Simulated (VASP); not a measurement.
MgB15N15 (a cell with a defect): single point with LDA

MgB15N15 (a cell with a defect):

```
CELL_PARAMETERS angstrom
-3.62411 3.62411 -3.62411
3.62411 3.62411 3.62411
3.62411 -3.62411 -3.62411
ATOMIC_POSITIONS crystal
B 0.99839 0.99899 0.93960
B 0.01060 0.25798 0.75515
B 0.01061 0.50393 0.50919
B 0.99843 0.68840 0.25026
B 0.25736 0.01126 0.75516
B 0.25734 0.50391 0.26243
B 0.24300 0.74946 0.00068
B 0.50332 0.01125 0.50919
B 0.50330 0.25798 0.26245
B 0.49866 0.49929 0.00574
B 0.49866 0.75454 0.75049
B 0.68779 0.99902 0.25023
B 0.74886 0.24361 0.00070
B 0.75391 0.49927 0.75051
B 0.74883 0.74945 0.49483
Mg 0.17921 0.17985 0.43105
N 0.00006 0.24830 0.00979
N 0.00757 0.50547 0.75670
N 0.00005 0.75857 0.49954
N 0.24768 0.00066 0.00979
N 0.25294 0.25358 0.77950
N 0.25293 0.52830 0.50476
N 0.24770 0.75857 0.25190
N 0.50486 0.00819 0.75670
N 0.52765 0.25358 0.50478
N 0.50484 0.50547 0.25941
N 0.50272 0.75349 0.00470
N 0.75795 0.00067 0.49952
N 0.75795 0.24832 0.25191
N 0.75289 0.50335 0.00473
N 0.75286 0.75348 0.75455
```

```json
{
 "Program": "VASP 6.6.1",
 "Task": "single point",
 "Functional": "LDA",
 "Potentials or basis": "VASP PAW LDA potentials, release 64 (B, Mg, N)",
 "Cutoff": "520 eV",
 "k mesh": "1 × 1 × 1, shifted",
 "Occupations": "fermi-dirac, width 0.01 eV",
 "Spin": "no spin polarisation"
}
```

```yaml
Largest_force: 0.256 eV/Å
```

Forces in eV/Å, atoms in the order of the input:
```
B   -0.017  0.022  0.019
B   -0.015  0.016  0.012
B   -0.010 -0.014 -0.014
B   -0.018 -0.020 -0.020
B   -0.017  0.014  0.013
B   -0.013 -0.012 -0.015
B    0.002 -0.004  0.003
B    0.015 -0.017  0.012
B    0.015 -0.014  0.013
B   -0.013  0.025  0.012
B   -0.016 -0.015 -0.025
B    0.024 -0.019  0.020
B   -0.003 -0.004  0.002
B    0.025 -0.012  0.016
B   -0.004  0.001  0.002
Mg   0.147  0.148 -0.149
N   -0.037  0.015  0.010
N    0.011  0.001  0.001
N   -0.036 -0.008 -0.014
N   -0.009  0.018  0.036
N    0.035 -0.114 -0.037
N    0.035  0.033  0.109
N   -0.010 -0.035 -0.015
N    0.003  0.003 -0.009
N   -0.115  0.035 -0.037
N   -0.001  0.012  0.000
N    0.053 -0.031  0.031
N    0.016 -0.008  0.036
N    0.014 -0.037  0.009
N   -0.031 -0.031 -0.051
N   -0.030  0.053  0.030
```

Levels at points of the mesh, in eV from the Fermi level:
```tsv
k point	band 58	band 59	band 60	band 61	band 62	band 63
(0.25, 0.25, 0.25)	-1.77	-0.31	-0.31	0.70	3.77	3.77
```

It took 28 s on 1 thread of Intel Xeon 8481C (shared host), peak memory 0.26 GiB.

Caveat: the k points lie up to 1.23 Å⁻¹ apart, too coarse for converged energies, forces and pressures; the cell carries a net charge on a neutralising background, which shifts energy and pressure; the cell is charged against a uniform background, so pressure and absolute levels hang on convention.
